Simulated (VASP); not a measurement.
# CdSnO2 (P4/mmm) in VASP: notebook, part 2 of 2

VASP 6.6.1. The steps go on from the part before.

**4. Single point, PBE**

This run uses another cell than the first one, of 14.07 Å³/atom, 0.962 times its volume.

Input file INCAR:

```
PREC = Accurate ; ENCUT = 600
EDIFF = 1E-6 ; ISMEAR = 0
SIGMA = 0.15 ; LREAL = F
LASPH = T ; NELM = 120
ALGO = Normal ; ISIF = 2
LWAVE = F ; LCHARG = F
GGA = PE ; NBANDS = 27
GGA_COMPAT = F
```

Input file KPOINTS:

```
regular mesh
0
Gamma
  4 4 2
```

Input file POSCAR:

```
CdSnO2
1.0
    3.0245018326      0.0000000000      0.0000000000
    0.0000000000      3.0245018326      0.0000000000
    0.0000000000      0.0000000000      6.1525005512
Cd Sn O
1 1 2
Direct
    0.5000000000      0.5000000000      0.5000000000
    0.5000000000      0.5000000000      0.0000000000
    0.0000000000      0.0000000000      0.7346459276
    0.0000000000      0.0000000000      0.2653540724
```

Potentials or basis: VASP PAW PBE potentials, release 64 (Cd, Sn_d, O).

Command:

```sh
> cat potpaw_PBE.64/Cd/POTCAR potpaw_PBE.64/Sn_d/POTCAR potpaw_PBE.64/O/POTCAR > POTCAR
> mpirun -np 1 vasp_std > vasp.out
```

OUTCAR:

```text
PREC = Accurate
   ENCUT = 600
   EDIFF = 1E-6
   ISMEAR = 0
   LREAL = F
   LASPH = T
   NELM = 120
   ISIF = 2
   GGA = PE

 ion  position               nearest neighbor table
   1  0.500  0.500  0.500-   3 2.58   4 2.58   3 2.58   4 2.58   3 2.58   4 2.58   3 2.58   4 2.58
                             2 3.08   2 3.08
   2  0.500  0.500  0.000-   3 2.69   4 2.69   3 2.69   4 2.69   3 2.69   4 2.69   3 2.69   4 2.69
                             1 3.08   1 3.08
   3  0.000  0.000  0.735-   1 2.58   1 2.58   1 2.58   1 2.58   2 2.69   2 2.69   2 2.69   2 2.69

   4  0.000  0.000  0.265-   1 2.58   1 2.58   1 2.58   1 2.58   2 2.69   2 2.69   2 2.69   2 2.69

  LATTYP: Found a simple tetragonal cell.
 ALAT       =     3.0245018326
 C/A-ratio  =     2.0342194820

  Lattice vectors:

 A1 = (   3.0245018326,   0.0000000000,   0.0000000000)
 A2 = (   0.0000000000,   3.0245018326,   0.0000000000)
 A3 = (   0.0000000000,   0.0000000000,   6.1525005512)

Analysis of symmetry for initial positions (statically):
=====================================================================
 Subroutine PRICEL returns:
 Original cell was already a primitive cell.

 Routine SETGRP: Setting up the symmetry group for a
 simple tetragonal supercell.

 Subroutine GETGRP returns: Found 16 space group operations
 (whereof 16 operations were pure point group operations)
 out of a pool of 16 trial point group operations.

The static configuration has the point symmetry D_4h.

Analysis of symmetry for dynamics (positions and initial velocities):
=====================================================================
 Subroutine PRICEL returns:
 Original cell was already a primitive cell.

 Routine SETGRP: Setting up the symmetry group for a
 simple tetragonal supercell.
[... 110 lines left out ...]
   EFERMI =   0.00;   METHOD = LEGACY
   ISMEAR =     0;   SIGMA  =   0.15  broadening in eV -4-tet -1-fermi 0-gaus
   EFERMI_NEDOS =   21; number of points for ismear=-14 and -15
   IALGO  =     38    algorithm
   IMIX   =      4    mixing-type and parameters
     AMIX     =   0.40;   BMIX     =  1.00
     AMIX_MAG =   1.60;   BMIX_MAG =  1.00
  volume/ion in A,a.u.               =      14.07        94.95
  Fermi-wavevector in a.u.,A,eV,Ry     =   1.436204  2.714033 28.064506  2.062683
  Thomas-Fermi vector in A             =   2.555418
   LORBIT       =      0    0 simple, 1 ext, 2 COOP (PROOUT), +10 PAW based schemes
   GGA     = PE    functional components
   LHFCALC =     F    Hartree Fock is set to
   AEXX    =    0.0000 exact exchange contribution
   IVDW    =     0    specifies the selected vdW correction
   LEPSILON=     F    determine dielectric tensor
   LRPA    =     F    only Hartree local field effects (RPA)
 non-spin polarized calculation
 Gauss-broadening in eV      SIGMA  =   0.15
  energy-cutoff  :      600.00
  volume of cell :       56.28
 maximum number of plane-waves:      1896
   NGX = 13   NGY = 13   NGZ = 25

 number of electron      38.0000011 magnetization

 Free energy of the ion-electron system (eV)
  ---------------------------------------------------
  ext. energy  EPLUGINS =         0.00000000
  ---------------------------------------------------
  free energy    TOTEN  =       -16.61007904 eV

  energy without entropy =      -16.60098346  energy(sigma->0) =      -16.60553125

 E-fermi :   5.7896     XC(G=0): -11.5629

 val. band max:        5.7151386520   @ k =   0.2500   0.0000   0.5000
 cond. band min:       6.0839496093   @ k =   0.5000   0.0000   0.0000
 fundamental gap:      0.3688109574
 Fermi energy:         5.7896395442

 k-point     1 :       0.0000    0.0000    0.0000
  band No.  band energies     occupation
      1     -16.0402      2.00000
      2     -15.8444      2.00000
      3     -15.6194      2.00000
      4     -15.6194      2.00000
      5     -15.5810      2.00000
      6     -12.0781      2.00000
[... 349 lines left out ...]
     26      14.7234      0.00000
     27      15.6309      0.00000

------------------------ aborting loop because EDIFF is reached ----------------------------------------

  FORCE on cell =-STRESS in cart. coord.  units (eV):
  Direction    XX          YY          ZZ          XY          YZ          ZX
  --------------------------------------------------------------------------------------
  -------------------------------------------------------------------------------------
  Total       -0.0911783     -0.0911783     -0.0740101      0.0000000      0.0000000     -0.0000000
  in kB       -2.5956286     -2.5956286     -2.1068903      0.0000000      0.0000000     -0.0000000
  external PRESSURE =      -2.4327158 kB  Pullay stress =       0.0000000 kB

 VOLUME and BASIS-vectors are now :
 -----------------------------------------------------------------------------
  energy-cutoff  :      600.00
  volume of cell :       56.28
      direct lattice vectors                 reciprocal lattice vectors
     3.024501833  0.000000000  0.000000000     0.330632962  0.000000000  0.000000000
     0.000000000  3.024501833  0.000000000     0.000000000  0.330632962  0.000000000
     0.000000000  0.000000000  6.152500551     0.000000000  0.000000000  0.162535540

 POSITION                                       TOTAL-FORCE (eV/Angst)
 -----------------------------------------------------------------------------------
      1.51225      1.51225      3.07625        -0.000000     -0.000000      0.000000
      1.51225      1.51225      0.00000        -0.000000     -0.000000      0.000000
      0.00000      0.00000      4.51991         0.000000      0.000000      0.029060
      0.00000      0.00000      1.63259        -0.000000      0.000000     -0.029060
 -----------------------------------------------------------------------------------
    total drift:                                0.000000     -0.000000     -0.000000

  FREE ENERGIE OF THE ION-ELECTRON SYSTEM (eV)
  ---------------------------------------------------
  free  energy   TOTEN  =       -16.6100790411 eV

  energy  without entropy=      -16.6009834577  energy(sigma->0) =      -16.60553125
```

OSZICAR:

```text
N       E                     dE             d eps       ncg     rms          rms(c)
DAV:   1     0.416527773324E+03    0.41653E+03   -0.21367E+04   670   0.216E+03
DAV:   2     0.264825259204E+02   -0.39005E+03   -0.36932E+03   691   0.553E+02
DAV:   3    -0.192626192814E+02   -0.45745E+02   -0.44930E+02   729   0.161E+02
DAV:   4    -0.206396450323E+02   -0.13770E+01   -0.13732E+01   746   0.286E+01
DAV:   5    -0.206618163975E+02   -0.22171E-01   -0.22169E-01   738   0.393E+00    0.120E+01
DAV:   6    -0.169600961234E+02    0.37017E+01   -0.15286E+01   897   0.550E+01    0.939E+00
DAV:   7    -0.166810327294E+02    0.27906E+00   -0.21179E+00   722   0.993E+00    0.434E+00
DAV:   8    -0.166145614894E+02    0.66471E-01   -0.33512E-01   692   0.378E+00    0.114E+00
DAV:   9    -0.166103769662E+02    0.41845E-02   -0.14264E-02   802   0.109E+00    0.259E-01
DAV:  10    -0.166099913279E+02    0.38564E-03   -0.35219E-03   713   0.435E-01    0.870E-02
DAV:  11    -0.166100864087E+02   -0.95081E-04   -0.22577E-04   776   0.126E-01    0.237E-02
DAV:  12    -0.166100800999E+02    0.63088E-05   -0.13921E-05   764   0.305E-02    0.491E-03
DAV:  13    -0.166100790562E+02    0.10437E-05   -0.13492E-06   403   0.113E-02    0.135E-03
DAV:  14    -0.166100790411E+02    0.15186E-07   -0.22086E-07   378   0.423E-03
   1 F= -.16610079E+02 E0= -.16605531E+02  d E =-.909558E-02
```

Wall time 10 s (1 thread of Intel Xeon Platinum 8559C (Emerald Rapids), shared host); peak memory 0.18 GiB.

What came out:

```
Free energy            : -16.6101 eV
Pressure               : -0.2 GPa
Largest force          : 0.029 eV/Å
Band gap on the k mesh : zero (band 19 reaches 5.72 eV, above the bottom of band 20 at 4.85 eV)
```

Forces on the atoms (eV/Å):
```
Cd   0.000  0.000  0.000
Sn   0.000  0.000  0.000
O    0.000  0.000  0.029
O    0.000  0.000 -0.029
```

Levels at points of the mesh, in eV from the Fermi level:
```tsv
k point	band 15	band 16	band 17	band 18	band 19	band 20	band 21	band 22	band 23	band 24
(0.00, 0.00, 0.00)	-2.38	-2.02	-2.02	-1.19	-1.19	0.95	2.52	8.04	8.04	9.60
(0.50, 0.00, 0.00)	-4.88	-2.12	-1.36	-1.26	-1.17	0.29	3.50	4.74	6.23	9.14
(0.50, 0.50, 0.00)	-2.79	-2.50	-2.42	-2.42	-1.36	1.04	1.04	1.98	4.50	6.70
(0.00, 0.00, 0.50)	-1.72	-1.72	-1.52	-1.52	-0.94	-0.94	5.67	5.97	8.13	8.13
(0.50, 0.00, 0.50)	-4.15	-3.30	-1.30	-1.13	-0.98	1.87	3.27	5.09	5.12	8.33
(0.50, 0.50, 0.50)	-3.84	-3.84	-2.96	-2.16	-1.84	1.24	1.87	1.87	6.25	6.25
```

Caveat: the k points lie up to 0.52 Å⁻¹ apart; spin-orbit coupling is left out, which moves the levels of the heavy elements.

**5. Single point, PBE**

This run uses another cell than the first one, of 15.08 Å³/atom, 1.032 times its volume.

Input file INCAR:

```
SYSTEM = CdSnO2
PREC = Accurate
ENCUT = 600
EDIFF = 1E-6
ISMEAR = 0
SIGMA = 0.15
LREAL = .False.
LASPH = .True.
NELM = 120
ALGO = Normal
ISIF = 2
LWAVE = .False.
LCHARG = .False.
GGA = PE
NBANDS = 27
GGA_COMPAT = .False.
```

Input file KPOINTS:

```
regular mesh
0
Gamma
  4 4 3
  0 0 0
```

Input file POSCAR:

```
CdSnO2
1.0
    3.5009699041      0.0000000000      0.0000000000
    0.0000000000      3.5009699041      0.0000000000
    0.0000000000      0.0000000000      4.9225376696
Cd Sn O
1 1 2
Direct
    0.5000000000      0.5000000000      0.5000000000
    0.0000000000      0.0000000000      0.0000000000
    0.0000000000      0.0000000000      0.5000000000
    0.5000000000      0.5000000000      0.0000000000
```

Command:

```sh
> cat potpaw_PBE.64/Cd/POTCAR potpaw_PBE.64/Sn_d/POTCAR potpaw_PBE.64/O/POTCAR > POTCAR
> mpirun -np 1 vasp_std > vasp.out
```

Run time: 12 s. Hardware: 1 thread of Intel Xeon Platinum 8559C (Emerald Rapids), shared host; peak memory 0.19 GiB.

Results (log left out):

```yaml
Free_energy: -18.1356 eV
Pressure: 0.3 GPa
Band_gap_on_the_k_mesh: zero (band 19 reaches 6.11 eV, above the bottom of band 20 at 5.19 eV)
```

Stress tensor (GPa, compression positive):
```
 0.47  0.00  0.00
 0.00  0.47  0.00
 0.00  0.00 -0.15
```

Levels at points of the mesh, in eV from the Fermi level:
```csv
k point,band 17,band 18,band 19,band 20,band 21,band 22
"(0.00, 0.00, 0.00)",-3.57,-3.47,-3.47,-0.96,4.27,6.13
"(0.50, 0.00, 0.00)",-3.59,-2.61,-0.21,0.69,3.49,3.95
"(0.50, 0.50, 0.00)",-4.41,-4.41,-4.34,0.59,4.12,4.12
```

Caveat: the k points lie up to 0.45 Å⁻¹ apart; spin-orbit coupling is left out, which moves the levels of the heavy elements.

**6. Single point, PBE**

This run uses another cell than the first one, of 17.80 Å³/atom, 1.217 times its volume.

Input file INCAR:

```
SYSTEM = CdSnO2
ALGO = Normal
EDIFF = 1E-6
ENCUT = 600
GGA = PE
GGA_COMPAT = .FALSE.
ISIF = 2
ISMEAR = 0
LASPH = .TRUE.
LCHARG = .TRUE.
LELF = .TRUE.
LREAL = .FALSE.
LVHAR = .TRUE.
LWAVE = .FALSE.
NBANDS = 27
NELM = 120
PREC = Accurate
SIGMA = 0.15
```

Input file KPOINTS:

```
k-points
0
G
  4 4 2
  0 0 0
```

Input file POSCAR:

```
CdSnO2
1.0
    3.2873217473      0.0000000000      0.0000000000
    0.0000000000      3.2873217473      0.0000000000
    0.0000000000      0.0000000000      6.5889654014
Cd Sn O
1 1 2
Direct
    0.5000000000      0.5000000000      0.0000000000
    0.0000000000      0.0000000000      0.5000000000
    0.5000000000      0.5000000000      0.6975841443
    0.5000000000      0.5000000000      0.3024158557
```

Potentials or basis: VASP PAW PBE potentials, release 64 (Cd, Sn_d, O).

Command:

```sh
> cat potpaw_PBE.64/Cd/POTCAR potpaw_PBE.64/Sn_d/POTCAR potpaw_PBE.64/O/POTCAR > POTCAR
> mpirun -np 1 vasp_std > vasp.out
```

It took 15 s on 1 thread of Intel Xeon Platinum 8559C (Emerald Rapids), shared host; peak memory 0.21 GiB.

It converged, with:

```yaml
Free_energy: -16.8900 eV
Pressure: 0.4 GPa
Largest_force: 0.290 eV/Å
Band_gap_on_the_k_mesh: 0.21 eV, indirect (least direct gap 0.68 eV)
```

Forces on the atoms (eV/Å):
```
Cd   0.000  0.000  0.000
Sn   0.000  0.000  0.000
O    0.000  0.000 -0.290
O    0.000  0.000  0.290
```

Stress tensor (GPa, compression positive):
```
-0.56  0.00  0.00
 0.00 -0.56  0.00
 0.00  0.00  2.36
```

Levels at points of the mesh, in eV from the valence-band top:
```tsv
k point	band 17	band 18	band 19	band 20	band 21	band 22
(0.00, 0.00, 0.00)	-2.90	-1.82	-1.82	0.85	1.27	7.41
(0.50, 0.00, 0.00)	-2.36	-1.75	-1.20	0.24	1.03	3.90
(0.50, 0.50, 0.00)	-2.79	-2.79	-2.55	1.93	1.93	2.50
(0.00, 0.00, 0.50)	-2.56	-2.20	-2.20	0.21	3.13	5.94
(0.50, 0.00, 0.50)	-2.09	-2.03	0.00	0.68	1.60	3.00
(0.50, 0.50, 0.50)	-3.50	-3.50	-2.35	2.20	2.96	2.96
```

Caveat: the k points lie up to 0.48 Å⁻¹ apart; spin-orbit coupling is left out, which moves the levels of the heavy elements.

**7. Summary**

| cell | k mesh | gap on the mesh (eV) | pressure (GPa) | largest force (eV/Å) |
| --- | --- | --- | --- | --- |
| a = 4.365, b = 4.365, c = 3.069 Å, 4 atoms | 3 × 3 × 4 | none | 0.3 | - |
| a = 3.022, b = 3.022, c = 6.139 Å, 4 atoms | 5 × 5 × 2 | none | 0.5 | 0.02 |
| a = 3.025, b = 3.025, c = 6.153 Å, 4 atoms | 4 × 4 × 2 | none | -0.2 | 0.03 |
| a = 3.501, b = 3.501, c = 4.923 Å, 4 atoms | 4 × 4 × 3 | none | 0.3 | - |
| a = 3.287, b = 3.287, c = 6.589 Å, 4 atoms | 4 × 4 × 2 | 0.21 | 0.4 | 0.29 |

Alike in all rows: task single point; level PBE; potentials or basis VASP PAW PBE potentials, release 64 (Cd, Sn_d, O); no spin polarisation; cutoff (eV) 600; smearing gaussian 0.15 eV.

Caveats: all runs use coarse meshes; spin-orbit coupling is left out, which moves the levels of the heavy elements.

Absolute energies hang on the potentials; compare differences alone.
